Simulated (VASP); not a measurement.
A run of VASP 6.6.1:

Contents of INCAR:

```
PREC     = Accurate       # precision mode
ENCUT    = 520            # plane-wave cutoff, eV
EDIFF    = 1E-7           # SCF threshold, eV
ISMEAR   = -1             # smearing method
SIGMA    = 0.05           # smearing width, eV
LREAL    = Auto         
LASPH    = True           # aspherical terms in the spheres
NELM     = 60             # most SCF steps
ALGO     = Normal         # electronic algorithm
ISIF     = 2              # what is computed and relaxed
LWAVE    = False          # write WAVECAR
LCHARG   = False          # write CHGCAR
GGA      = PS             # functional
NBANDS   = 101            # bands
```

Contents of KPOINTS:

```
Automatic mesh
0
Gamma
  1 1 1
```

File POSCAR:

```
CO2
1.0
    8.7065880000      0.0000000000      0.0000000000
    0.0000000000      8.7065880000      0.0000000000
    0.0000000000      0.0000000000      8.7065880000
C O
10 20
Direct
    0.0592842735      0.1316433141      0.5420204760
    0.0146692261      0.3336612413      0.1606245912
    0.5967131264     -0.0079785050      0.0528672110
    0.9566974226      0.6968244232      0.7429198918
    0.2652231215      0.1283494887     -0.0746667269
    0.6780958435      0.3386738879      0.7432441158
    0.5533708060      0.7009434665      0.5199629830
    0.9529860654      0.8883496673      0.1442364678
    0.3597210915      0.6557569891      0.9661868735
    0.2025034927      0.5991444840      0.3800894448
   -0.0432751779      0.1574516279      0.6245402477
    0.1617053238      0.1064496061      0.4594657849
   -0.0721798405      0.2519594661      0.2213625378
    0.1015809620      0.4157674211      0.0993590087
    0.6386859229      0.0366244243      0.1719062132
    0.5536519650     -0.0537443200     -0.0658895581
    0.9020679360      0.6069969329      0.8263167424
    1.0101162185      0.7863615863      0.6587393516
    0.2565939511      0.0932574827      0.0545956415
    0.2741070263      0.1647964824     -0.2032809858
    0.6825805540      0.2800399785      0.8637107904
    0.6724587491      0.3975453397      0.6229103565
    0.6441328339      0.7196062961      0.4233467875
    0.4624137756      0.6826352966      0.6170865083
    0.9675773443      0.8475922908      0.2709565818
    0.9375536795      0.9279206654      0.0168283508
    0.4697385792      0.5894388308      1.0043651921
    0.2494009232      0.7218969295      0.9279628464
    0.2795493803      0.6854238515      0.3121171498
    0.1260961244      0.5115962541      0.4471050243
```

Potentials or basis: VASP PAW PBE potentials, release 64 (C, O).

Run with:

```bash
$ cat potpaw_PBE.64/C/POTCAR potpaw_PBE.64/O/POTCAR > POTCAR
$ mpirun -np 1 vasp_gam > vasp.out
```

Hardware: 1 thread of Intel(R) Xeon(R) Platinum 8488C (Sapphire Rapids) (shared host).

Task: Estimate the wall time of this run.

Result: Wall time 110 s on 1 thread of Intel(R) Xeon(R) Platinum 8488C (Sapphire Rapids), on a shared host, peak memory 0.67 GiB. Counts: scf iterations 19, k points 1.
